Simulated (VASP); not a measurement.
# SiC8: single point with PBE+D3(BJ)

The system is SiC8, a slab with vacuum.

```xyz
9
Lattice="4.9313 0.0000 0.0000 -2.4657 4.2707 0.0000 0.0000 0.0000 17.3000" Properties=species:S:1:pos:R:3 pbc="T T T"
C     1.2328    0.7118    4.0000
C     0.0000    2.8471    4.0000
C     3.6985    0.7118    4.0000
C     2.4657    2.8471    4.0000
C     0.0000    1.4236    4.0000
C    -1.2328    3.5589    4.0000
C     2.4657    1.4236    4.0000
C     1.2328    3.5589    4.0000
Si    0.6164    1.7794    7.3000
```

* Program: VASP 6.6.1
* Task: single point
* Functional: PBE
* Dispersion: D3(BJ)
* Potentials or basis: VASP PAW PBE potentials, release 64 (C, Si)
* Cutoff: 520 eV
* k mesh: 6 × 6 × 1
* Occupations: gaussian, width 0.1 eV
* Spin: collinear spin
* Starting moments: [0.0, 0.0, 0.0, 0.0, 0.0, 0.0, 0.0, 0.0, 2.0] μB

* Largest force: 0.096 eV/Å
* Net moment: 1.95 μB per cell
* Site moments: C -0.00, +0.00 (each value once); Si +0.55 μB
* Valence electrons inside the program's atomic spheres: C 2.65; Si 1.50
* Dispersion energy per atom: -0.108 eV

Forces in eV/Å, atoms in the order of the input:
```
C    0.054 -0.073  0.016
C   -0.036  0.084  0.016
C   -0.050 -0.029 -0.041
C   -0.003 -0.002  0.019
C   -0.050 -0.029  0.076
C    0.006  0.004 -0.039
C    0.040  0.006  0.003
C    0.025  0.031  0.003
Si   0.014  0.008 -0.054
```

Levels at points of the mesh, in eV from the Fermi level:
Spin up:
```
           k point  band 15  band 16  band 17  band 18  band 19  band 20  band 21  band 22  band 23  band 24
(0.00, 0.00, 0.00)    -2.45    -2.42    -2.37    -0.38     0.37     0.40     1.65     1.67     1.71     3.50
(0.50, 0.00, 0.00)    -5.06    -2.81    -2.79    -0.90     0.00     0.14     2.79     2.79     4.88     5.03
(0.00, 0.50, 0.00)    -5.06    -2.81    -2.78    -0.90     0.00     0.14     2.78     2.79     4.88     5.03
```
Spin down:
```csv
k point,band 13,band 14,band 15,band 16,band 17,band 18,band 19,band 20,band 21,band 22
"(0.00, 0.00, 0.00)",-3.06,-3.06,-2.43,-2.41,-2.36,1.05,1.52,1.56,1.72,2.12
"(0.50, 0.00, 0.00)",-5.17,-5.08,-5.06,-2.79,-2.77,0.46,1.62,1.70,2.80,2.80
"(0.00, 0.50, 0.00)",-5.17,-5.07,-5.06,-2.80,-2.76,0.46,1.59,1.74,2.78,2.80
```

Run time: 13 min on 1 thread of Intel(R) Xeon(R) Platinum 8259CL CPU @ 2.50GHz (Skylake/Cascade Lake), with other jobs on the host, peak memory 0.79 GiB.

Caveat: a moment this small can come from the mesh or the smearing.
